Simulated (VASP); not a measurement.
# ZnO in VASP: a series of runs

The runs below take ZnO through single point, with PBE+D3(BJ).

Program: VASP 6.6.1. These are calculated values, not measurements. Logs are shortened: lines on timing, memory, paths and dates and some standing lists are left out, and cuts for length are marked.

### Step 1. The cell of the first run

The cell holds a slab with vacuum, 2 atoms: a = 3.272 Å, b = 3.272 Å, c = 28.000 Å, α = 90.00°, β = 90.00°, γ = 120.00°.

### Step 2. Single point, PBE+D3(BJ)

INCAR reads:

```
PREC     = Accurate       # precision mode
ENCUT    = 520            # plane-wave cutoff, eV
EDIFF    = 1E-6           # SCF threshold, eV
ISMEAR   = 0              # smearing method
SIGMA    = 0.1            # smearing width, eV
LREAL    = False          # projectors in reciprocal space
LASPH    = True           # aspherical terms in the spheres
NELM     = 120            # most SCF steps
ALGO     = Normal         # electronic algorithm
ISIF     = 2              # what is computed and relaxed
LWAVE    = False          # write WAVECAR
LCHARG   = False          # write CHGCAR
LDIPOL   = True         
IDIPOL   = 3            
DIPOL    = 0.5 0.5 0.500
GGA      = PE             # functional
IVDW     = 12             # dispersion correction
NBANDS   = 16             # bands
GGA_COMPAT= False        
NELMDL   = -8
```

KPOINTS reads:

```
regular mesh
0
Gamma
  9 9 1
```

POSCAR reads:

```
ZnO
1.0
    3.2718507586      0.0000000000      0.0000000000
   -1.6359253793      2.8335058743      0.0000000000
    0.0000000000      0.0000000000     28.0000000000
Zn O
1 1
Direct
    0.3333333333      0.6666666667      0.4999998131
    0.6666666667      0.3333333333      0.5000001869
```

Potentials or basis: VASP PAW PBE potentials, release 64 (Zn, O).

Launch:

```console
> cat potpaw_PBE.64/Zn/POTCAR potpaw_PBE.64/O/POTCAR > POTCAR
> mpirun -np 1 vasp_std > vasp.out
```

OUTCAR:

```text
PREC = Accurate
   ENCUT = 520
   EDIFF = 1E-6
   ISMEAR = 0
   LREAL = False
   LASPH = True
   NELM = 120
   ISIF = 2
   GGA = PE
   IVDW = 12
   NELMDL = -8
 IVDW          = 12

 ion  position               nearest neighbor table
   1  0.333  0.667  0.500-   2 1.89   2 1.89   2 1.89
   2  0.667  0.333  0.500-   1 1.89   1 1.89   1 1.89

  LATTYP: Found a hexagonal cell.
 ALAT       =     3.2718507586
 C/A-ratio  =     8.5578475505

  Lattice vectors:

 A1 = (   3.2718507586,   0.0000000000,   0.0000000000)
 A2 = (  -1.6359253793,   2.8335058743,   0.0000000000)
 A3 = (   0.0000000000,   0.0000000000,  28.0000000000)

Analysis of symmetry for initial positions (statically):
=====================================================================
 Subroutine PRICEL returns:
 Original cell was already a primitive cell.

 Routine SETGRP: Setting up the symmetry group for a
 hexagonal supercell.

 Subroutine GETGRP returns: Found 12 space group operations
 (whereof 12 operations were pure point group operations)
 out of a pool of 24 trial point group operations.

The static configuration has the point symmetry D_3h.

Analysis of symmetry for dynamics (positions and initial velocities):
=====================================================================
 Subroutine PRICEL returns:
 Original cell was already a primitive cell.

 Routine SETGRP: Setting up the symmetry group for a
 hexagonal supercell.

 Subroutine GETGRP returns: Found 12 space group operations
 (whereof 12 operations were pure point group operations)
 out of a pool of 24 trial point group operations.

The dynamic configuration has the point symmetry D_3h.

 Subroutine INISYM returns: Found 12 space group operations
 (whereof 12 operations are pure point group operations),
 and found     1 'primitive' translations

----------------------------------------------------------------------------------------

                                     Primitive cell

  volume of cell :     259.5826

  direct lattice vectors                    reciprocal lattice vectors
     3.271850759  0.000000000  0.000000000     0.305637413  0.176459842  0.000000000
    -1.635925379  2.833505874  0.000000000     0.000000000  0.352919685  0.000000000
     0.000000000  0.000000000 28.000000000     0.000000000  0.000000000  0.035714286

  length of vectors
     3.271850759  3.271850759 28.000000000     0.352919685  0.352919685  0.035714286

  position of ions in fractional coordinates (direct lattice)
     0.333333333  0.666666667  0.499999813
[... 70 lines left out ...]
   NFREE  =      0    steps in history (QN), initial steepest desc. (CG)
   ISIF   =      2    stress and relaxation
   ISYM   =      2    0-nonsym 1-usesym 2-fastsym
   POTIM  = 0.5000    time-step for ionic-motion
   TEBEG  =    0.0;   TEEND  =   0.0 temperature during run
   PSTRESS=    0.0 pullay stress
   NELECT =      18.0000    total number of electrons
   NUPDOWN=      -1.0000    fix difference up-down
   EMIN   =  10.00;   EMAX   =-10.00  energy-range for DOS
   EFERMI =   0.00;   METHOD = LEGACY
   ISMEAR =     0;   SIGMA  =   0.10  broadening in eV -4-tet -1-fermi 0-gaus
   EFERMI_NEDOS =   21; number of points for ismear=-14 and -15
   IALGO  =     38    algorithm
   IMIX   =      4    mixing-type and parameters
     AMIX     =   0.40;   BMIX     =  1.00
     AMIX_MAG =   1.60;   BMIX_MAG =  1.00
  volume/ion in A,a.u.               =     129.79       875.88
  Fermi-wavevector in a.u.,A,eV,Ry     =   0.672575  1.270982  6.154685  0.452357
  Thomas-Fermi vector in A             =   1.748735
   LORBIT       =      0    0 simple, 1 ext, 2 COOP (PROOUT), +10 PAW based schemes
   GGA     = PE    functional components
   LHFCALC =     F    Hartree Fock is set to
   AEXX    =    0.0000 exact exchange contribution
   IVDW    =    12    specifies the selected vdW correction
   LEPSILON=     F    determine dielectric tensor
   LRPA    =     F    only Hartree local field effects (RPA)
 non-spin polarized calculation
 Gauss-broadening in eV      SIGMA  =   0.10
  energy-cutoff  :      520.00
  volume of cell :      259.58
 maximum number of plane-waves:      7050
   NGX = 13   NGY = 13   NGZ =105

 number of electron      18.0000025 magnetization

 dipolmoment           0.000000      0.000000     -0.000008 electrons x Angstroem

 Free energy of the ion-electron system (eV)
  ---------------------------------------------------
  ext. energy  EPLUGINS =         0.00000000
  ---------------------------------------------------
  free energy    TOTEN  =        -8.47821293 eV

  energy without entropy =       -8.47821293  energy(sigma->0) =       -8.47821293

 E-fermi :  -4.1069     XC(G=0):  -1.4635

 val. band max:       -4.5926948856   @ k =   0.0000   0.0000   0.0000
 cond. band min:      -2.9345410536   @ k =   0.0000   0.0000   0.0000
 fundamental gap:      1.6581538319
 Fermi energy:        -4.1068752925

 k-point     1 :       0.0000    0.0000    0.0000
  band No.  band energies     occupation
      1     -22.1289      2.00000
      2     -10.7675      2.00000
      3     -10.7675      2.00000
      4      -9.3950      2.00000
      5      -9.3559      2.00000
      6      -9.3559      2.00000
[... 205 lines left out ...]
      3      -9.8659      2.00000
      4      -9.5232      2.00000
      5      -9.4844      2.00000
      6      -8.6989      2.00000
[... 8 lines left out ...]
     15       6.2289      0.00000
     16       6.7191      0.00000

------------------------ aborting loop because EDIFF is reached ----------------------------------------

 vacuum level on the upper side and lower side of the slab       (xc-potential included)        -0.008        -0.007

 Edisp (eV)   -0.16305

 E8    (eV) :    -0.0655

  FORCE on cell =-STRESS in cart. coord.  units (eV):
  Direction    XX          YY          ZZ          XY          YZ          ZX
  --------------------------------------------------------------------------------------
  -------------------------------------------------------------------------------------
  Total       0.22895     0.22895    -0.02275     0.00000     0.00000     0.00000
  in kB       1.41314     1.41314    -0.14043     0.00000     0.00000     0.00000
  external pressure =        0.90 kB  Pullay stress =        0.00 kB

 VOLUME and BASIS-vectors are now :
 -----------------------------------------------------------------------------
  energy-cutoff  :      520.00
  volume of cell :      259.58
      direct lattice vectors                 reciprocal lattice vectors
     3.271850759  0.000000000  0.000000000     0.305637413  0.176459842  0.000000000
    -1.635925379  2.833505874  0.000000000     0.000000000  0.352919685  0.000000000
     0.000000000  0.000000000 28.000000000     0.000000000  0.000000000  0.035714286

 POSITION                                       TOTAL-FORCE (eV/Angst)
 -----------------------------------------------------------------------------------
     -0.00000      1.88900     13.99999        -0.000000      0.000000      0.000000
      1.63593      0.94450     14.00001         0.000000     -0.000000      0.000000
 -----------------------------------------------------------------------------------
    total drift:                                0.000005     -0.000003     -0.006967

  FREE ENERGIE OF THE ION-ELECTRON SYSTEM (eV)
  ---------------------------------------------------
  free  energy   TOTEN  =        -8.6412621705 eV

  energy  without entropy=       -8.6412621705  energy(sigma->0) =       -8.64126217

 vacuum level on the upper side and lower side of the slab         0.572         0.573
```

OSZICAR:

```text
N       E                     dE             d eps       ncg     rms          rms(c)
DAV:   1     0.118792493458E+03    0.11879E+03   -0.66046E+03   384   0.819E+02
DAV:   2     0.100036463529E+02   -0.10879E+03   -0.99341E+02   496   0.188E+02
DAV:   3    -0.101756957727E+02   -0.20179E+02   -0.20046E+02   424   0.847E+01
[... 18 lines left out ...]
DAV:  22    -0.847819953883E+01   -0.19315E-04   -0.25400E-06   416   0.116E-02    0.166E-03
DAV:  23    -0.847820744049E+01   -0.79017E-05   -0.42008E-07   352   0.436E-03    0.530E-04
DAV:  24    -0.847821101327E+01   -0.35728E-05   -0.13142E-07   336   0.219E-03    0.562E-04
DAV:  25    -0.847821249053E+01   -0.14773E-05   -0.42396E-08   320   0.211E-03    0.193E-04
DAV:  26    -0.847821292819E+01   -0.43766E-06   -0.93246E-09   336   0.853E-04
   1 F= -.86412622E+01 E0= -.86412622E+01  d E =-.782914E-13
```

stdout:

```text
POSCAR found type information on POSCAR ZnO
 POSCAR found :  2 types and       2 ions
 scaLAPACK will be used
 LDA part: xc-table for (Slater+PW92), standard interpolation
 POSCAR, INCAR and KPOINTS ok, starting setup
 FFT: planning ... GRIDC
 FFT: planning ... GRID_SOFT
 FFT: planning ... GRID
 WAVECAR not read
 entering main loop
```

It took 2.4 min on 1 thread of Intel Xeon 8481C, shared host; peak memory 0.36 GiB.

What came out:

```yaml
Free_energy: -8.6413 eV
Band_gap_on_the_k_mesh: 1.66 eV
Dispersion_energy_per_atom: -0.082 eV
```

### Step 3. Single point, PBE+D3(BJ)

This run uses another cell than the first one.

INCAR reads:

```
SYSTEM = ZnO
PREC     = Accurate       ! precision mode
ENCUT    = 520            ! plane-wave cutoff, eV
EDIFF    = 1E-6           ! SCF threshold, eV
ISMEAR   = 0              ! smearing method
SIGMA    = 0.05           ! smearing width, eV
LREAL    = .False.        ! projectors in reciprocal space
LASPH    = .True.         ! aspherical terms in the spheres
NELM     = 120            ! most SCF steps
ALGO     = Normal         ! electronic algorithm
ISIF     = 2              ! what is computed and relaxed
LWAVE    = .False.        ! write WAVECAR
LCHARG   = .True.         ! write CHGCAR
LDIPOL   = .True.       
IDIPOL   = 3            
DIPOL    = 0.5 0.5 0.257
GGA      = PE             ! functional
IVDW     = 12             ! dispersion correction
LELF     = .True.         ! ELF
LVHAR    = .True.       
LVACPOTAV= .True.       
NBANDS   = 16             ! bands
GGA_COMPAT= .False.      
NELMDL   = -8
```

KPOINTS reads:

```
Automatic mesh
0
Gamma
  9 9 1
  0 0 0
```

POSCAR reads:

```
ZnO
1.0
    3.2718507586      0.0000000000      0.0000000000
   -1.6359253793      2.8335058743      0.0000000000
    0.0000000000      0.0000000000     17.5000000000
Zn O
1 1
Direct
    0.3333333333      0.6666666667      0.2571428571
    0.6666666667      0.3333333333      0.2571428571
```

Potentials or basis: VASP PAW PBE potentials, release 64 (Zn, O).

Launch:

```console
> cat potpaw_PBE.64/Zn/POTCAR potpaw_PBE.64/O/POTCAR > POTCAR
> mpirun -np 1 vasp_std > vasp.out
```

Run time: 45 s. Hardware: 1 thread of Intel Xeon 8481C, shared host; peak memory 0.28 GiB.

The run converged. Its results:

```
Free energy                : -8.6414 eV
Band gap on the k mesh     : 1.66 eV
Dispersion energy per atom : -0.082 eV
```

Levels at points of the mesh, in eV from the valence-band top:
```
           k point  band 6  band 7  band 8  band 9  band 10  band 11  band 12  band 13
(0.00, 0.00, 0.00)   -4.76   -2.58    0.00    0.00     1.66     4.45     5.08     5.96
```

### Step 4. Single point, PBE+D3(BJ)

This run uses another cell than the first one.

INCAR reads:

```
ALGO = Normal ; DIPOL = 0.5 0.5 0.257
EDIFF = 1E-6 ; ENCUT = 520
GGA = PE ; GGA_COMPAT = F
IDIPOL = 3 ; ISIF = 2
ISMEAR = 0 ; IVDW = 12
LASPH = T ; LCHARG = T
LDIPOL = T ; LELF = T
LREAL = F ; LVACPOTAV = T
LVHAR = T ; LWAVE = F
NBANDS = 16 ; NELM = 120
NELMDL = -8 ; PREC = Accurate
SIGMA = 0.05
```

KPOINTS reads:

```
k-points
0
Gamma
  9 9 1
```

POSCAR reads:

```
ZnO
1.0
    3.2718507615      0.0000000000      0.0000000000
   -1.6359253808      2.8335058768      0.0000000000
    0.0000000000      0.0000000000     17.5000000000
Zn O
1 1
Direct
    0.3333333333      0.6666666667      0.2571428571
    0.6666666667      0.3333333333      0.2571428571
```

Launch:

```console
> cat potpaw_PBE.64/Zn/POTCAR potpaw_PBE.64/O/POTCAR > POTCAR
> mpirun -np 1 vasp_std > vasp.out
```

Wall time 46 s (1 thread of Intel Xeon 8481C, shared host); peak memory 0.28 GiB.

The run converged. Its results:

* Free energy: -8.6414 eV
* Band gap on the k mesh: 1.66 eV
* Dispersion energy per atom: -0.082 eV

Levels at points of the mesh, in eV from the valence-band top:
```
           k point  band 6  band 7  band 8  band 9  band 10  band 11  band 12  band 13
(0.00, 0.00, 0.00)   -4.76   -2.58    0.00    0.00     1.66     4.45     5.08     5.96
```
